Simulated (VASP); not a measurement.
The system is CaHF.

```
F H Ca
1.0
     3.44296    0.00000    0.00000
     0.00000    3.44296    0.00000
     0.00000    0.00000    6.12371
F H Ca
2 2 2
Cartesian
  0.8607 0.8607 3.9773
  2.5822 2.5822 2.1464
  2.5822 0.8607 0.0000
  0.8607 2.5822 0.0000
  0.8607 0.8607 1.1935
  2.5822 2.5822 4.9302
```

- Program: VASP 6.6.1
- Task: relaxation of cell and atoms
- Functional: r2SCAN
- Potentials or basis: VASP PAW PBE potentials, release 64 (F, H, Ca_sv)
- Cutoff: 660 eV
- k mesh: 7 × 7 × 4
- Occupations: methfessel-paxton, width 0.1398 eV
- Spin: no spin polarisation

At the start: pressure 1.1 GPa; volume 12.10 Å³/atom.

Question: How do energy, volume and symmetry change on relaxing?

Answer: Over 9 steps the energy falls by 133.7 meV/atom and the volume is 11.65 Å³/atom (-3.7 %); space group P4/nmm (No. 129, to 0.1 Å) before and after.

The path:
```tsv
step	energy change (eV)	largest force (eV/Å)	pressure (GPa)	volume (Å³)
1	0.0000	2.9877	1.08	72.59
2	-0.5743	1.0207	-2.50	73.45
3	-0.6361	0.6316	-3.64	73.85
4	-0.7299	0.5945	-1.28	70.75
5	-0.7570	0.4941	1.40	68.13
6	-0.7892	0.2074	1.34	68.40
7	-0.7968	0.0274	1.40	68.62
8	-0.8021	0.0112	-0.24	70.11
9	-0.8023	0.0056	0.01	69.87
```

Final structure:
```cif
data_structure
_symmetry_space_group_name_H-M 'P 1'
_symmetry_Int_Tables_number 1
_cell_length_a 3.4292
_cell_length_b 3.4292
_cell_length_c 5.9416
_cell_angle_alpha 90.000
_cell_angle_beta 90.000
_cell_angle_gamma 90.000
_cell_volume 69.87
loop_
_atom_site_label
_atom_site_type_symbol
_atom_site_fract_x
_atom_site_fract_y
_atom_site_fract_z
_atom_site_occupancy
F1 F 0.25000 0.25000 0.63273 1
F2 F 0.75000 0.75000 0.36727 1
H1 H 0.75000 0.25000 0.00000 1
H2 H 0.25000 0.75000 0.00000 1
Ca1 Ca 0.25000 0.25000 0.23703 1
Ca2 Ca 0.75000 0.75000 0.76297 1
```

Caveat: the PAW data sets were made with another functional, which shifts forces and pressure a little.

Cost: the r2SCAN cell relaxation behind this (6 atoms in its input) took 22 min (wall time) on one MPI rank of Intel Xeon 6975P-C (Granite Rapids). Launch command: `mpirun -np 1 vasp_std > vasp.out`. The host was shared, so the time is rough.
